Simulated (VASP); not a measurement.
# GaPt3 (Pm-3m) in VASP: single point with LDA

Aim: the single point of GaPt3 with LDA.

Everything below comes from runs of VASP 6.6.1. Logs are shortened: lines on timing, memory, paths and dates and some standing lists are left out, and cuts for length are marked.

### 1 The cell of the first run

Symmetry: Pm-3m, No. 221, cubic system. The conventional cell has a = 3.910 Å, b = 3.910 Å, c = 3.910 Å, α = 90.00°, β = 90.00°, γ = 90.00°. Within 3.6 Å of Ga (site symmetry m-3m) lie 12 Pt at 2.76 Å. Pt (site symmetry 4/mmm) has 4 Ga at 2.76 Å and 8 Pt at 2.76 Å within 3.6 Å.

### 2 Single point, LDA

Input file INCAR:

```
SYSTEM = GaPt3
ALGO     = Normal         ! electronic algorithm
EDIFF    = 1E-6           ! SCF threshold, eV
ENCUT    = 500            ! plane-wave cutoff, eV
GGA      = CA             ! functional
GGA_COMPAT= .FALSE.      
ISIF     = 2              ! what is computed and relaxed
ISMEAR   = -1             ! smearing method
LASPH    = .TRUE.         ! aspherical terms in the spheres
LCHARG   = .TRUE.         ! write CHGCAR
LELF     = .TRUE.         ! ELF
LREAL    = .FALSE.        ! projectors in reciprocal space
LVHAR    = .TRUE.       
LWAVE    = .FALSE.        ! write WAVECAR
NBANDS   = 30             ! bands
NELM     = 120            ! most SCF steps
PREC     = Accurate       ! precision mode
SIGMA    = 0.1            ! smearing width, eV
```

Input file KPOINTS:

```
k-points
0
G
  7 7 7
  0 0 0
```

Input file POSCAR:

```
GaPt3
1.0
    3.9098780000      0.0000000000      0.0000000000
    0.0000000000      3.9098780000      0.0000000000
    0.0000000000      0.0000000000      3.9098780000
Ga Pt
1 3
Direct
    0.0000000000      0.0000000000      0.0000000000
    0.0000000000      0.5000000000      0.5000000000
    0.5000000000      0.5000000000      0.0000000000
    0.5000000000      0.0000000000      0.5000000000
```

Potentials or basis: VASP PAW LDA potentials, release 64 (Ga_d, Pt).

Launch:

```bash
> cat potpaw_LDA.64/Ga_d/POTCAR potpaw_LDA.64/Pt/POTCAR > POTCAR
> mpirun -np 1 vasp_std > vasp.out
```

OUTCAR:

```text
SYSTEM = GaPt3
   EDIFF = 1E-6
   ENCUT = 500
   GGA = CA
   ISIF = 2
   ISMEAR = -1
   LASPH = .TRUE.
   LREAL = .FALSE.
   NELM = 120
   PREC = Accurate

 ion  position               nearest neighbor table
   1  0.000  0.000  0.000-   2 2.76   3 2.76   4 2.76   2 2.76   4 2.76   2 2.76   3 2.76   2 2.76
                             3 2.76   4 2.76   4 2.76   3 2.76
   2  0.000  0.500  0.500-   1 2.76   3 2.76   4 2.76   1 2.76   3 2.76   1 2.76   4 2.76   1 2.76
                             3 2.76   4 2.76   3 2.76   4 2.76
   3  0.500  0.500  0.000-   1 2.76   2 2.76   4 2.76   2 2.76   4 2.76   1 2.76   4 2.76   4 2.76
                             1 2.76   2 2.76   2 2.76   1 2.76
   4  0.500  0.000  0.500-   1 2.76   2 2.76   3 2.76   1 2.76   3 2.76   2 2.76   3 2.76   3 2.76
                             1 2.76   2 2.76   1 2.76   2 2.76

  LATTYP: Found a simple cubic cell.
 ALAT       =     3.9098780000

  Lattice vectors:

 A1 = (   3.9098780000,   0.0000000000,   0.0000000000)
 A2 = (   0.0000000000,   3.9098780000,   0.0000000000)
 A3 = (   0.0000000000,   0.0000000000,   3.9098780000)

Analysis of symmetry for initial positions (statically):
=====================================================================
 Subroutine PRICEL returns:
 Original cell was already a primitive cell.

 Routine SETGRP: Setting up the symmetry group for a
 simple cubic supercell.

 Subroutine GETGRP returns: Found 48 space group operations
 (whereof 48 operations were pure point group operations)
 out of a pool of 48 trial point group operations.

The static configuration has the point symmetry O_h .

Analysis of symmetry for dynamics (positions and initial velocities):
=====================================================================
 Subroutine PRICEL returns:
 Original cell was already a primitive cell.

 Routine SETGRP: Setting up the symmetry group for a
 simple cubic supercell.

 Subroutine GETGRP returns: Found 48 space group operations
 (whereof 48 operations were pure point group operations)
 out of a pool of 48 trial point group operations.

The dynamic configuration has the point symmetry O_h .

 Subroutine INISYM returns: Found 48 space group operations
 (whereof 48 operations are pure point group operations),
 and found     1 'primitive' translations

----------------------------------------------------------------------------------------

                                     Primitive cell

  volume of cell :      59.7709

  direct lattice vectors                    reciprocal lattice vectors
     3.909878000  0.000000000  0.000000000     0.255762456  0.000000000  0.000000000
     0.000000000  3.909878000  0.000000000     0.000000000  0.255762456  0.000000000
     0.000000000  0.000000000  3.909878000     0.000000000  0.000000000  0.255762456

  length of vectors
     3.909878000  3.909878000  3.909878000     0.255762456  0.255762456  0.255762456

  position of ions in fractional coordinates (direct lattice)
     0.000000000  0.000000000  0.000000000
     0.000000000  0.500000000  0.500000000
     0.500000000  0.500000000  0.000000000
     0.500000000  0.000000000  0.500000000

  ion indices of the primitive-cell ions
   primitive index   ion index
                 1           1
                 2           2
                 3           3
                 4           4

----------------------------------------------------------------------------------------

 KPOINTS: k-points

Automatic generation of k-mesh.
 Grid dimensions read from file:
 generate k-points for:    7    7    7

 Generating k-lattice:

  Cartesian coordinates                     Fractional coordinates (reciprocal lattice)
     0.036537494  0.000000000  0.000000000     0.142857143  0.000000000  0.000000000
     0.000000000  0.036537494  0.000000000     0.000000000  0.142857143  0.000000000
     0.000000000  0.000000000  0.036537494     0.000000000  0.000000000  0.142857143

  Length of vectors
     0.036537494  0.036537494  0.036537494

  Shift w.r.t. Gamma in fractional coordinates (k-lattice)
     0.000000000  0.000000000  0.000000000

 Subroutine IBZKPT returns following result:
 ===========================================

 Found     20 irreducible k-points:

 Following reciprocal coordinates:
            Coordinates               Weight
  0.000000  0.000000  0.000000      1.000000
  0.142857  0.000000  0.000000      6.000000
  0.285714  0.000000  0.000000      6.000000
  0.428571  0.000000  0.000000      6.000000
  0.142857  0.142857  0.000000     12.000000
  0.285714  0.142857  0.000000     24.000000
[... 12 lines left out ...]
  0.428571  0.428571  0.285714     24.000000
  0.428571  0.428571  0.428571      8.000000
   k-points           NKPTS =     20   k-points in BZ     NKDIM =     20   number of bands    NBANDS=     30
   number of dos      NEDOS =    301   number of ions     NIONS =      4
   total plane-waves  NPLWV =  27000
   dimension x,y,z NGX =    30 NGY =   30 NGZ =   30
   dimension x,y,z NGXF=    60 NGYF=   60 NGZF=   60
   ions per type =               1   3
   NGX,Y,Z   is equivalent  to a cutoff of  12.76, 12.76, 12.76 a.u.
   NGXF,Y,Z  is equivalent  to a cutoff of  25.51, 25.51, 25.51 a.u.
 SYSTEM =  GaPt3
   PREC   = accura    normal or accurate (medium, high low for compatibility)
   ISTART =      0    job   : 0-new  1-cont  2-samecut
   ICHARG =      2    charge: 1-file 2-atom 10-const
   ISPIN  =      1    spin polarized calculation?
   LNONCOLLINEAR =      F non collinear calculations
   LSORBIT =      F    spin-orbit coupling
   LASPH  =      T    aspherical Exc in radial PAW
   ENCUT  =  500.0 eV  36.75 Ry    6.06 a.u.   7.13  7.13  7.13*2*pi/ulx,y,z
   NELM   =    120;   NELMIN=  2; NELMDL= -5     # of ELM steps
   EDIFF  = 0.1E-05   stopping-criterion for ELM
   LREAL  =      F    real-space projection
   EDIFFG = 0.1E-04   stopping-criterion for IOM
   NSW    =      0    number of steps for IOM
   IBRION =     -1    ionic relax: 0-MD 1-quasi-New 2-CG
   NFREE  =      0    steps in history (QN), initial steepest desc. (CG)
   ISIF   =      2    stress and relaxation
   ISYM   =      2    0-nonsym 1-usesym 2-fastsym
   POTIM  = 0.5000    time-step for ionic-motion
   TEBEG  =    0.0;   TEEND  =   0.0 temperature during run
   PSTRESS=    0.0 pullay stress
   NELECT =      43.0000    total number of electrons
   NUPDOWN=      -1.0000    fix difference up-down
   EMIN   =  10.00;   EMAX   =-10.00  energy-range for DOS
   EFERMI =   0.00;   METHOD = LEGACY
   ISMEAR =    -1;   SIGMA  =   0.10  broadening in eV -4-tet -1-fermi 0-gaus
   EFERMI_NEDOS =   21; number of points for ismear=-14 and -15
   IALGO  =     38    algorithm
   IMIX   =      4    mixing-type and parameters
     AMIX     =   0.40;   BMIX     =  1.00
     AMIX_MAG =   1.60;   BMIX_MAG =  1.00
  volume/ion in A,a.u.               =      14.94       100.84
  Fermi-wavevector in a.u.,A,eV,Ry     =   1.466902  2.772043 29.277038  2.151802
  Thomas-Fermi vector in A             =   2.582584
   LORBIT       =      0    0 simple, 1 ext, 2 COOP (PROOUT), +10 PAW based schemes
   GGA     = CA    functional components
   LHFCALC =     F    Hartree Fock is set to
   AEXX    =    0.0000 exact exchange contribution
   IVDW    =     0    specifies the selected vdW correction
   LEPSILON=     F    determine dielectric tensor
   LRPA    =     F    only Hartree local field effects (RPA)
 non-spin polarized calculation
  energy-cutoff  :      500.00
  volume of cell :       59.77
 maximum number of plane-waves:      1530
 NGX is ok and might be reduce to    30

 number of electron      42.9999992 magnetization

 Free energy of the ion-electron system (eV)
  ---------------------------------------------------
  ext. energy  EPLUGINS =         0.00000000
  ---------------------------------------------------
  free energy    TOTEN  =       -27.91327716 eV

  energy without entropy =      -27.83124654  energy(sigma->0) =      -27.87226185

 E-fermi :  10.1955     XC(G=0): -13.4598

 val. band max:       10.1831271571   @ k =   0.2857   0.2857   0.1429
 cond. band min:      10.2234857330   @ k =   0.4286   0.2857   0.2857
 fundamental gap:      0.0403585759
 Fermi energy:        10.1955178131

 k-point     1 :       0.0000    0.0000    0.0000
  band No.  band energies     occupation
      1      -4.6566      2.00000
      2      -4.6566      2.00000
      3      -4.6375      2.00000
      4      -4.6375      2.00000
      5      -4.6375      2.00000
      6      -0.7926      2.00000
[... 22 lines left out ...]
     29      18.9456      0.00000
     30      18.9456      0.00000

 k-point     2 :       0.1429    0.0000    0.0000
  band No.  band energies     occupation
      1      -4.6514      2.00000
      2      -4.6461      2.00000
      3      -4.6362      2.00000
      4      -4.6325      2.00000
      5      -4.6325      2.00000
      6      -0.5444      2.00000
[... 22 lines left out ...]
     29      19.1046      0.00000
     30      20.2386      0.00000

 k-point     3 :       0.2857    0.0000    0.0000
  band No.  band energies     occupation
      1      -4.6397      2.00000
      2      -4.6333      2.00000
      3      -4.6227      2.00000
      4      -4.6212      2.00000
      5      -4.6212      2.00000
      6       0.1750      2.00000
[... 22 lines left out ...]
     29      18.8773      0.00000
     30      19.7835      0.00000

 k-point     4 :       0.4286    0.0000    0.0000
  band No.  band energies     occupation
      1      -4.6309      2.00000
      2      -4.6305      2.00000
      3      -4.6120      2.00000
      4      -4.6120      2.00000
      5      -4.6039      2.00000
      6       1.2547      2.00000
[... 484 lines left out ...]
     29      21.2377      0.00000
     30      21.9952      0.00000

 k-point    19 :       0.4286    0.4286    0.2857
  band No.  band energies     occupation
      1      -4.6509      2.00000
      2      -4.6396      2.00000
      3      -4.6391      2.00000
      4      -4.5918      2.00000
      5      -4.5777      2.00000
      6       2.0227      2.00000
[... 22 lines left out ...]
     29      21.9903      0.00000
     30      23.8532      0.00000

 k-point    20 :       0.4286    0.4286    0.4286
  band No.  band energies     occupation
      1      -4.6540      2.00000
      2      -4.6540      2.00000
      3      -4.6536      2.00000
      4      -4.5814      2.00000
      5      -4.5814      2.00000
      6       1.7940      2.00000
[... 22 lines left out ...]
     29      24.0466      0.00000
     30      24.0583      0.00000

------------------------ aborting loop because EDIFF is reached ----------------------------------------

  FORCE on cell =-STRESS in cart. coord.  units (eV):
  Direction    XX          YY          ZZ          XY          YZ          ZX
  --------------------------------------------------------------------------------------
  -------------------------------------------------------------------------------------
  Total       -2.8651319     -2.8651319     -2.8651319      0.0000000      0.0000000      0.0000000
  in kB      -76.8007722    -76.8007722    -76.8007722      0.0000000      0.0000000      0.0000000
  external PRESSURE =     -76.8007722 kB  Pullay stress =       0.0000000 kB

 VOLUME and BASIS-vectors are now :
 -----------------------------------------------------------------------------
  energy-cutoff  :      500.00
  volume of cell :       59.77
      direct lattice vectors                 reciprocal lattice vectors
     3.909878000  0.000000000  0.000000000     0.255762456  0.000000000  0.000000000
     0.000000000  3.909878000  0.000000000     0.000000000  0.255762456  0.000000000
     0.000000000  0.000000000  3.909878000     0.000000000  0.000000000  0.255762456

 POSITION                                       TOTAL-FORCE (eV/Angst)
 -----------------------------------------------------------------------------------
      0.00000      0.00000      0.00000         0.000000      0.000000      0.000000
      0.00000      1.95494      1.95494         0.000000      0.000000      0.000000
      1.95494      1.95494      0.00000         0.000000      0.000000      0.000000
      1.95494      0.00000      1.95494         0.000000      0.000000      0.000000
 -----------------------------------------------------------------------------------
    total drift:                                0.000000      0.000000     -0.000000

  FREE ENERGIE OF THE ION-ELECTRON SYSTEM (eV)
  ---------------------------------------------------
  free  energy   TOTEN  =       -27.9132771564 eV

  energy  without entropy=      -27.8312465401  energy(sigma->0) =      -27.87226185
```

Run time: 23 s. Hardware: 1 thread of Intel Xeon 8481C, shared host; peak memory 0.17 GiB.

What came out:

```yaml
Free_energy: -27.9133 eV
Pressure: -7.7 GPa
Band_gap_on_the_k_mesh: zero (an odd number of electrons rules out a gap without spin polarisation)
```

Levels at points of the mesh, in eV from the Fermi level:
```
           k point  band 18  band 19  band 20  band 21  band 22  band 23  band 24  band 25
(0.00, 0.00, 0.00)     0.06     0.06     0.06     0.15     0.62     0.62     0.62     4.07
```

Caveat: the cell stands under tension; spin-orbit coupling is left out, which moves the levels of the heavy elements.

The gap in the log of VASP goes by the Fermi energy; the results here count the filled bands.